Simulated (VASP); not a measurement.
Wanted: the native input for a VASP 6.6.1 run.

| Quantity | Value |
| --- | --- |
| Task | single point |
| Functional | PBE |
| Potentials or basis | VASP PAW PBE potentials, release 64 (Li_sv, Al, O) |
| Cutoff | 750 eV |
| k mesh | 4 × 4 × 4 |
| Occupations | gaussian, width 0.2 eV |
| Spin | no spin polarisation |
| Dipole correction | no |
| Further INCAR settings | ALGO = Normal; EDIFF = 1e-06; NBANDS = 17 |

The structure of LiAl3O lies in POSCAR:

```
LiAl3O
1.0
    4.2802413696      0.0000000000      0.0000000000
    0.0000000000      4.2802413696      0.0000000000
    0.0000000000      0.0000000000      4.2802413696
Li Al O
1 3 1
Direct
    0.0000000000      0.0000000000      0.0000000000
    0.0000000000      0.5000000000      0.5000000000
    0.5000000000      0.0000000000      0.5000000000
    0.5000000000      0.5000000000      0.0000000000
    0.5000000000      0.5000000000      0.5000000000
```

The cell was generated, and may not be a known phase.

The input as run:

INCAR

```
SYSTEM = LiAl3O
ALGO     = Normal         ! electronic algorithm
EDIFF    = 1E-6           ! SCF threshold, eV
ENCUT    = 750            ! plane-wave cutoff, eV
GGA      = PE             ! functional
GGA_COMPAT= .FALSE.      
ISIF     = 2              ! what is computed and relaxed
ISMEAR   = 0              ! smearing method
LASPH    = .TRUE.         ! aspherical terms in the spheres
LCHARG   = .FALSE.        ! write CHGCAR
LREAL    = .FALSE.        ! projectors in reciprocal space
LWAVE    = .FALSE.        ! write WAVECAR
NBANDS   = 17             ! bands
NELM     = 120            ! most SCF steps
PREC     = Accurate       ! precision mode
SIGMA    = 0.2            ! smearing width, eV
```

KPOINTS

```
k-points
0
G
  4 4 4
  0 0 0
```

Potentials or basis: VASP PAW PBE potentials, release 64 (Li_sv, Al, O).

Run with:

```sh
$ cat potpaw_PBE.64/Li_sv/POTCAR potpaw_PBE.64/Al/POTCAR potpaw_PBE.64/O/POTCAR > POTCAR
$ mpirun -np 1 vasp_std > vasp.out
```

Results of the run:

```yaml
Pressure: 0.2 GPa
Band_gap_on_the_k_mesh: zero (bands 9 and 10 overlap by 0.81 eV)
```

Caveat: the k points lie up to 0.37 Å⁻¹ apart, too coarse for converged energies and pressures of a metal.

Run time: 20 s on 1 thread of Intel Xeon 8481C (shared host), peak memory 0.23 GiB.
